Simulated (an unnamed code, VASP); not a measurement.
## One calculation of HfS2, two programs

```xyz
3
Lattice="3.6180 0.0000 0.0000 -1.8090 3.1333 0.0000 0.0000 0.0000 32.0000" Properties=species:S:1:pos:R:3 pbc="T T T"
Hf    0.0000    0.0000   16.0000
S     0.0000    2.0889   17.5690
S     1.8090    1.0444   14.4310
```

Alike in both runs: task single point; functional PBE; dispersion D3(BJ); k mesh 9 × 9 × 1; occupations gaussian, width 0.02 eV; no spin polarisation.

|  | VASP | unnamed code |
| --- | --- | --- |
| version | VASP 6.6.1 | unnamed code |
| potentials or method | VASP PAW PBE potentials, release 64 (Hf_pv, S), cutoff 400 eV | scalar-relativistic, plane waves, PAW |
| valence electrons in the cell | 22 | 38 |

The unnamed code gave:

| Item | Value |
| --- | --- |
| gap on the k mesh at the Fermi level (eV) | 0.91 |
| least direct gap on the mesh (eV) | 1.88 |
| rms of the force components (eV/Å) | 0.610 |

What did VASP give for the same quantities?

gap on the k mesh at the Fermi level (eV): 0.92; least direct gap on the mesh (eV): 1.88; rms of the force components (eV/Å): 0.641.

Atom by atom the forces differ by 0.030 eV/Å (rms over components). VASP's potentials hold 22 valence electrons a cell and the unnamed code's 38, so a difference there can come from the potentials and not from the codes.

Neither program's run includes spin-orbit coupling.

Run times:

- unnamed code: 9.5 s of wall time on 1 thread of an Arm Neoverse V2, started by `dft run input.yaml --threads 1 --pin off --max-ram 3072MiB --backend cpu --events-out ev --progress --plain --runs-dir out`.

Each time is that of a single run on a host shared with other jobs, which can slow it. A run may also have computed things that aren't shown. The unnamed code was a development build. These times show the scale of the cost.
